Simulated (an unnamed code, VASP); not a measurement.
Pb: VASP beside the unnamed code

```
Pb
1.0
    -1.97966    1.97966    1.97966
     1.97966   -1.97966    1.97966
     1.97966    1.97966   -1.97966
Pb
1
Cartesian
  0.0000 0.0450 0.0000
```

Change from the starting cell: one atom moved.

Alike in both runs: task single point; functional PBE; k mesh 14 × 14 × 14; occupations gaussian, width 0.1 eV; no spin polarisation.

|  | VASP | unnamed code |
| --- | --- | --- |
| version | VASP 6.6.1 | unnamed code |
| potentials or method | VASP PAW PBE potentials, release 64 (Pb_d) | scalar-relativistic, plane waves, PAW |
| plane-wave cutoff (eV) | 520 | 420 |
| valence electrons in the cell | 14 | 14 |

```csv
,VASP,unnamed code,unnamed code less VASP
gap on the k mesh at the Fermi level (eV),none,none,-
pressure (GPa),1.0,1.1,+0.04
```

A gap of «none» marks a metal or a gap that the smearing closes. The functional is the same, so the differences come from potentials, cutoffs and numerics.

Neither program's run includes spin-orbit coupling.
